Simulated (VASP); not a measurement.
# V (Im-3m) in VASP: further runs

Runs on V. Level: PBE+U. Tasks: single point.

Program: VASP 6.6.1. These are calculated values, not measurements. Logs are shortened: lines on timing, memory, paths and dates and some standing lists are left out, and cuts for length are marked.

## (1) The cell of the first run

It takes space group Im-3m (No. 229, cubic). The conventional cell has a = 3.024 Å, b = 3.024 Å, c = 3.024 Å, α = 90.00°, β = 90.00°, γ = 90.00°. Within 3.5 Å of V (site symmetry m-3m) lie 14 V at 2.62 to 3.02 Å.

## (2) Single point, PBE+U, collinear spin, ferromagnetic start

INCAR

```
SYSTEM = V
ALGO     = Normal         ! electronic algorithm
EDIFF    = 1E-6           ! SCF threshold, eV
ENCUT    = 500            ! plane-wave cutoff, eV
GGA      = PE             ! functional
GGA_COMPAT= .FALSE.      
ISIF     = 2              ! what is computed and relaxed
ISMEAR   = -1             ! smearing method
ISPIN    = 2              ! spin polarisation
LASPH    = .TRUE.         ! aspherical terms in the spheres
LCHARG   = .FALSE.        ! write CHGCAR
LDAU     = .TRUE.         ! DFT+U
LDAUJ    = 0            
LDAUL    = 2              ! shell
LDAUPRINT= 1            
LDAUTYPE = 2            
LDAUU    = 4.3            ! U, eV
LMAXMIX  = 4              ! l up to which the mixer works
LORBIT   = 11             ! projections on sites
LREAL    = .FALSE.        ! projectors in reciprocal space
LWAVE    = .FALSE.        ! write WAVECAR
MAGMOM   = 2 2            ! initial moments
NBANDS   = 24             ! bands
NELM     = 200            ! most SCF steps
PREC     = Accurate       ! precision mode
SIGMA    = 0.1            ! smearing width, eV
```

KPOINTS

```
k-points
0
G
  10 10 10
  0 0 0
```

POSCAR

```
V
1.0
    3.0240000000      0.0000000000      0.0000000000
    0.0000000000      3.0240000000      0.0000000000
    0.0000000000      0.0000000000      3.0240000000
V
2
Direct
    0.0000000000      0.0000000000      0.0000000000
    0.5000000000      0.5000000000      0.5000000000
```

Potentials or basis: VASP PAW PBE potentials, release 64 (V_sv).

Run with:

```
$ cat potpaw_PBE.64/V_sv/POTCAR > POTCAR
$ mpirun -np 1 vasp_std > vasp.out
```

OUTCAR:

```text
SYSTEM = V
   EDIFF = 1E-6
   ENCUT = 500
   GGA = PE
   ISIF = 2
   ISMEAR = -1
   ISPIN = 2
   LASPH = .TRUE.
   LORBIT = 11
   LREAL = .FALSE.
   NELM = 200
   PREC = Accurate

 ion  position               nearest neighbor table
   1  0.000  0.000  0.000-   2 2.62   2 2.62   2 2.62   2 2.62   2 2.62   2 2.62   2 2.62   2 2.62

   2  0.500  0.500  0.500-   1 2.62   1 2.62   1 2.62   1 2.62   1 2.62   1 2.62   1 2.62   1 2.62

  LATTYP: Found a simple cubic cell.
 ALAT       =     3.0240000000

  Lattice vectors:

 A1 = (   3.0240000000,   0.0000000000,   0.0000000000)
 A2 = (   0.0000000000,   3.0240000000,   0.0000000000)
 A3 = (   0.0000000000,   0.0000000000,   3.0240000000)

Analysis of symmetry for initial positions (statically):
=====================================================================
 Subroutine PRICEL returns following result:

  LATTYP: Found a body centered cubic cell.
 ALAT       =     3.0240000000
[... 12 lines left out ...]
 Subroutine GETGRP returns: Found 48 space group operations
 (whereof 48 operations were pure point group operations)
 out of a pool of 48 trial point group operations.

The static configuration has the point symmetry O_h .

Analysis of symmetry for dynamics (positions and initial velocities):
=====================================================================
 Subroutine PRICEL returns following result:

  LATTYP: Found a body centered cubic cell.
 ALAT       =     3.0240000000
[... 12 lines left out ...]
 Subroutine GETGRP returns: Found 48 space group operations
 (whereof 48 operations were pure point group operations)
 out of a pool of 48 trial point group operations.

The dynamic configuration has the point symmetry O_h .

Analysis of structural, dynamic, and magnetic symmetry:
=====================================================================
 Subroutine PRICEL returns following result:

  LATTYP: Found a body centered cubic cell.
 ALAT       =     3.0240000000
[... 12 lines left out ...]
 Subroutine GETGRP returns: Found 48 space group operations
 (whereof 48 operations were pure point group operations)
 out of a pool of 48 trial point group operations.

The overall configuration has the point symmetry O_h .

 Subroutine INISYM returns: Found 48 space group operations
 (whereof 48 operations are pure point group operations),
 and found     2 'primitive' translations

----------------------------------------------------------------------------------------

                                     Primitive cell

  volume of cell :      13.8266

  direct lattice vectors                    reciprocal lattice vectors
     1.512000000  1.512000000 -1.512000000     0.330687831  0.330687831  0.000000000
    -1.512000000  1.512000000  1.512000000     0.000000000  0.330687831  0.330687831
     1.512000000 -1.512000000  1.512000000     0.330687831  0.000000000  0.330687831

  length of vectors
     2.618860821  2.618860821  2.618860821     0.467663215  0.467663215  0.467663215

  position of ions in fractional coordinates (direct lattice)
     0.000000000  0.000000000  0.000000000

  ion indices of the primitive-cell ions
   primitive index   ion index
                 1           1

----------------------------------------------------------------------------------------

[... 108 lines left out ...]
 NGX is ok and might be reduce to    24

atom =   1  type =  1  l = 2

 onsite density matrix

spin component  1

  0.5386 -0.0000  0.0000  0.0000 -0.0000
 -0.0000  0.5386  0.0000  0.0000  0.0000
  0.0000  0.0000  0.1862 -0.0000 -0.0000
  0.0000  0.0000 -0.0000  0.5386 -0.0000
 -0.0000  0.0000 -0.0000 -0.0000  0.1862

spin component  2

  0.1478 -0.0000 -0.0000 -0.0000 -0.0000
 -0.0000  0.1478 -0.0000 -0.0000 -0.0000
 -0.0000 -0.0000  0.2617 -0.0000 -0.0000
 -0.0000 -0.0000 -0.0000  0.1478 -0.0000
 -0.0000 -0.0000 -0.0000 -0.0000  0.2617

 occupancies and eigenvectors

  o =  0.1478  v =  0.0000  0.0000  0.0000  0.0000  0.0000  1.0000  0.0000  0.0000  0.0000  0.0000      0.0000  0.0000  0.0000  0.0000  0.0000  0.0000  0.0000  0.0000  0.0000  0.0000
  o =  0.1478  v =  0.0000  0.0000  0.0000  0.0000  0.0000  0.0000 -1.0000  0.0000 -0.0044 -0.0000      0.0000  0.0000  0.0000  0.0000  0.0000  0.0000  0.0000  0.0000  0.0000  0.0000
  o =  0.1478  v =  0.0000  0.0000  0.0000  0.0000  0.0000  0.0000 -0.0044 -0.0000  1.0000  0.0000      0.0000  0.0000  0.0000  0.0000  0.0000  0.0000  0.0000  0.0000  0.0000  0.0000
  o =  0.1862  v =  0.0000 -0.0000  1.0000  0.0000  0.0079  0.0000  0.0000  0.0000  0.0000  0.0000      0.0000  0.0000  0.0000  0.0000  0.0000  0.0000  0.0000  0.0000  0.0000  0.0000
  o =  0.1862  v =  0.0000 -0.0000  0.0079 -0.0000 -1.0000  0.0000  0.0000  0.0000  0.0000  0.0000      0.0000  0.0000  0.0000  0.0000  0.0000  0.0000  0.0000  0.0000  0.0000  0.0000
  o =  0.2617  v =  0.0000  0.0000  0.0000  0.0000  0.0000  0.0000  0.0000  1.0000  0.0000  0.0098      0.0000  0.0000  0.0000  0.0000  0.0000  0.0000  0.0000  0.0000  0.0000  0.0000
  o =  0.2617  v =  0.0000  0.0000  0.0000  0.0000  0.0000  0.0000  0.0000  0.0098  0.0000 -1.0000      0.0000  0.0000  0.0000  0.0000  0.0000  0.0000  0.0000  0.0000  0.0000  0.0000
  o =  0.5386  v =  1.0000  0.0000  0.0000  0.0000  0.0000  0.0000  0.0000  0.0000  0.0000  0.0000      0.0000  0.0000  0.0000  0.0000  0.0000  0.0000  0.0000  0.0000  0.0000  0.0000
  o =  0.5386  v =  0.0000  0.9203 -0.0000  0.3912 -0.0000  0.0000  0.0000  0.0000  0.0000  0.0000      0.0000  0.0000  0.0000  0.0000  0.0000  0.0000  0.0000  0.0000  0.0000  0.0000
  o =  0.5386  v =  0.0000 -0.3912  0.0000  0.9203  0.0000  0.0000  0.0000  0.0000  0.0000  0.0000      0.0000  0.0000  0.0000  0.0000  0.0000  0.0000  0.0000  0.0000  0.0000  0.0000

atom =   2  type =  1  l = 2

 onsite density matrix

spin component  1

  0.5386  0.0000  0.0000 -0.0000 -0.0000
  0.0000  0.5386  0.0000  0.0000 -0.0000
  0.0000  0.0000  0.1862  0.0000  0.0000
 -0.0000  0.0000  0.0000  0.5386 -0.0000
 -0.0000 -0.0000  0.0000 -0.0000  0.1862

spin component  2

  0.1478 -0.0000 -0.0000 -0.0000 -0.0000
 -0.0000  0.1478 -0.0000 -0.0000 -0.0000
 -0.0000 -0.0000  0.2617 -0.0000  0.0000
 -0.0000 -0.0000 -0.0000  0.1478 -0.0000
 -0.0000 -0.0000  0.0000 -0.0000  0.2617

 occupancies and eigenvectors

  o =  0.1478  v =  0.0000  0.0000  0.0000  0.0000  0.0000  1.0000  0.0000  0.0000  0.0000  0.0000      0.0000  0.0000  0.0000  0.0000  0.0000  0.0000  0.0000  0.0000  0.0000  0.0000
  o =  0.1478  v =  0.0000  0.0000  0.0000  0.0000  0.0000  0.0000  0.4996  0.0000  0.8663  0.0000      0.0000  0.0000  0.0000  0.0000  0.0000  0.0000  0.0000  0.0000  0.0000  0.0000
  o =  0.1478  v =  0.0000  0.0000  0.0000  0.0000  0.0000  0.0000 -0.8663 -0.0000  0.4996 -0.0000      0.0000  0.0000  0.0000  0.0000  0.0000  0.0000  0.0000  0.0000  0.0000  0.0000
  o =  0.1862  v =  0.0000 -0.0000 -1.0000  0.0000  0.0077  0.0000  0.0000  0.0000  0.0000  0.0000      0.0000  0.0000  0.0000  0.0000  0.0000  0.0000  0.0000  0.0000  0.0000  0.0000
  o =  0.1862  v =  0.0000  0.0000  0.0077 -0.0000  1.0000  0.0000  0.0000  0.0000  0.0000  0.0000      0.0000  0.0000  0.0000  0.0000  0.0000  0.0000  0.0000  0.0000  0.0000  0.0000
  o =  0.2617  v =  0.0000  0.0000  0.0000  0.0000  0.0000  0.0000 -0.0000  0.9994 -0.0000 -0.0360      0.0000  0.0000  0.0000  0.0000  0.0000  0.0000  0.0000  0.0000  0.0000  0.0000
  o =  0.2617  v =  0.0000  0.0000  0.0000  0.0000  0.0000  0.0000  0.0000 -0.0360  0.0000 -0.9994      0.0000  0.0000  0.0000  0.0000  0.0000  0.0000  0.0000  0.0000  0.0000  0.0000
  o =  0.5386  v =  0.0000 -0.9694  0.0000  0.2456 -0.0000  0.0000  0.0000  0.0000  0.0000  0.0000      0.0000  0.0000  0.0000  0.0000  0.0000  0.0000  0.0000  0.0000  0.0000  0.0000
  o =  0.5386  v =  0.0000 -0.2456 -0.0000 -0.9694 -0.0000  0.0000  0.0000  0.0000  0.0000  0.0000      0.0000  0.0000  0.0000  0.0000  0.0000  0.0000  0.0000  0.0000  0.0000  0.0000
  o =  0.5386  v =  1.0000  0.0000  0.0000  0.0000  0.0000  0.0000  0.0000  0.0000  0.0000  0.0000      0.0000  0.0000  0.0000  0.0000  0.0000  0.0000  0.0000  0.0000  0.0000  0.0000

 number of electron      25.9999992 magnetization       2.3148046

 Free energy of the ion-electron system (eV)
  ---------------------------------------------------
  ext. energy  EPLUGINS =         0.00000000
  ---------------------------------------------------
  free energy    TOTEN  =        -9.29150070 eV

  energy without entropy =       -9.20528200  energy(sigma->0) =       -9.24839135

 E-fermi :  10.2486     XC(G=0): -12.7724

 val. band max:       10.2346936122   @ k =   0.4000   0.1000   0.0000
 cond. band min:      10.2510559604   @ k =   0.4000   0.2000   0.0000
 fundamental gap:      0.0163623483
 Fermi energy:        10.2485741434

 spin component 1

 k-point     1 :       0.0000    0.0000    0.0000
  band No.  band energies     occupation
      1     -55.0366      1.00000
      2     -54.7375      1.00000
      3     -28.9304      1.00000
      4     -28.9304      1.00000
      5     -28.9304      1.00000
      6     -28.3648      1.00000
[... 1289 lines left out ...]
     23      27.0803      0.00000
     24      27.9073      0.00000

 [... further k-points ...]
[... 5 lines left out ...]
  --------------------------------------------------------------------------------------
  -------------------------------------------------------------------------------------
  Total        3.2044347      3.2044347      3.2044347      0.0000000     -0.0000000      0.0000000
  in kB      185.6592729    185.6592729    185.6592729      0.0000000     -0.0000000      0.0000000
  external PRESSURE =     185.6592729 kB  Pullay stress =       0.0000000 kB

 VOLUME and BASIS-vectors are now :
 -----------------------------------------------------------------------------
  energy-cutoff  :      500.00
  volume of cell :       27.65
      direct lattice vectors                 reciprocal lattice vectors
     3.024000000  0.000000000  0.000000000     0.330687831  0.000000000  0.000000000
     0.000000000  3.024000000  0.000000000     0.000000000  0.330687831  0.000000000
     0.000000000  0.000000000  3.024000000     0.000000000  0.000000000  0.330687831

 POSITION                                       TOTAL-FORCE (eV/Angst)
 -----------------------------------------------------------------------------------
      0.00000      0.00000      0.00000         0.000000      0.000000      0.000000
      1.51200      1.51200      1.51200        -0.000000     -0.000000     -0.000000
 -----------------------------------------------------------------------------------
    total drift:                                0.000000      0.000000     -0.000000

  FREE ENERGIE OF THE ION-ELECTRON SYSTEM (eV)
  ---------------------------------------------------
  free  energy   TOTEN  =        -9.2915006973 eV

  energy  without entropy=       -9.2052819991  energy(sigma->0) =       -9.24839135

 total charge

# of ion       s       p       d       tot
------------------------------------------
    1        2.350   6.267   2.929  11.545
    2        2.350   6.267   2.929  11.545
--------------------------------------------------
tot          4.700  12.534   5.857  23.091

 magnetization (x)

# of ion       s       p       d       tot
------------------------------------------
    1        0.004   0.040   1.016   1.060
    2        0.004   0.040   1.016   1.060
--------------------------------------------------
tot          0.008   0.080   2.031   2.119
```

It took 99 s on 1 thread of Intel Xeon 8259CL, shared host; peak memory 0.18 GiB.

Results:

```
Free energy                                           : -9.2915 eV
Pressure                                              : 18.6 GPa
Net moment                                            : 2.31 μB per cell
Site moments                                          : V +1.06 μB
Valence electrons inside the program's atomic spheres : V 11.54
```

Levels at points of the mesh, in eV from the Fermi level:
Spin up:
| k point | band 10 | band 11 | band 12 | band 13 | band 14 | band 15 | band 16 | band 17 | band 18 | band 19 |
| --- | --- | --- | --- | --- | --- | --- | --- | --- | --- | --- |
| (0.00, 0.00, 0.00) | -2.91 | -2.91 | -1.41 | -1.41 | -1.41 | 1.73 | 1.73 | 1.73 | 2.50 | 2.50 |
| (0.50, 0.00, 0.00) | -3.76 | -0.94 | -0.94 | -0.94 | -0.94 | -0.51 | -0.51 | 0.07 | 0.07 | 3.38 |
| (0.50, 0.50, 0.00) | -4.23 | -2.82 | -2.82 | 0.48 | 0.48 | 1.91 | 1.91 | 2.09 | 2.09 | 2.83 |
| (0.50, 0.50, 0.50) | -2.67 | -2.67 | -2.67 | -2.67 | -2.67 | 2.90 | 2.90 | 2.90 | 2.90 | 8.78 |
Spin down:
```
           k point  band 10  band 11  band 12  band 13  band 14  band 15
(0.00, 0.00, 0.00)    -2.93    -2.93     1.57     1.57     1.57     2.44
(0.50, 0.00, 0.00)    -3.38    -0.54    -0.54     1.82     1.82     1.82
(0.50, 0.50, 0.00)    -2.85    -0.03    -0.03     0.90     0.90     2.79
(0.50, 0.50, 0.50)    -0.54    -0.54    -0.54    -0.54    -0.54     2.91
```

Eigenvalues of the final occupation matrices:
```tsv
site	spin	trace	eigenvalues
site 1 d	1	1.99	0.19 0.19 0.54 0.54 0.54
site 1 d	2	0.97	0.15 0.15 0.15 0.26 0.26
site 2 d	1	1.99	0.19 0.19 0.54 0.54 0.54
site 2 d	2	0.97	0.15 0.15 0.15 0.26 0.26
```

Caveat: the cell stands under pressure; the U is typed as a test and isn't derived for this compound.

(Part 1 of 2 ends here.)
